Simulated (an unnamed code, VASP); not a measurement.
Ca5SnN in VASP and in the unnamed code

```
Ca Sn N
1.0
     4.45409    0.00000    0.00000
     0.00000    4.45409    0.00000
     0.00000    0.00000    7.12224
Ca Sn N
5 1 1
Direct
  0.00000 0.50000 0.29802
  0.00000 0.50000 0.70198
  0.50000 0.00000 0.29802
  0.50000 0.00000 0.70198
  0.50000 0.50000 0.00000
  0.00000 0.00000 0.00000
  0.00000 0.00000 0.50000
```

Change from the starting cell: species swapped into the TiGa5Co type (P4/mmm, No. 123).

Alike in both runs: task relaxation of cell and atoms; functional PBE; k mesh 4 × 4 × 3; occupations gaussian, width 0.2 eV; no spin polarisation.

|  | VASP | unnamed code |
| --- | --- | --- |
| version | VASP 6.6.1 | unnamed code |
| potentials or method | VASP PAW PBE potentials, release 64 (Ca_sv, Sn_d, N) | scalar-relativistic, plane waves, PAW |
| plane-wave cutoff (eV) | 600 | 420 |
| valence electrons in the cell | 69 | 69 |

```csv
,VASP,unnamed code,unnamed code less VASP
"gap on the k mesh at the Fermi level, each at its own relaxed structure (eV)",none,none,-
relaxed volume (Å³/atom),26.01,25.84,-0.177
relaxed length of the cell vector where the two differ most in proportion (Å),8.625,8.592,-0.0331
```

A gap of «none» marks a metal or a gap that the smearing closes.

Noted on VASP's run: the volume moved by over 15 %.

Run times:

- unnamed code: 43 s of wall time on 1 thread of an Intel Xeon at 2.7 GHz, started by `dft run input.yaml --threads 1 --pin off --max-ram 2560MiB --backend cpu --events-out ev --progress --plain --runs-dir out`.

Each run was timed once on a host shared with other jobs, which can slow it. The unnamed code's time covers its whole relaxation, of 8 steps. The unnamed code was a development build. These times show the scale of the cost.
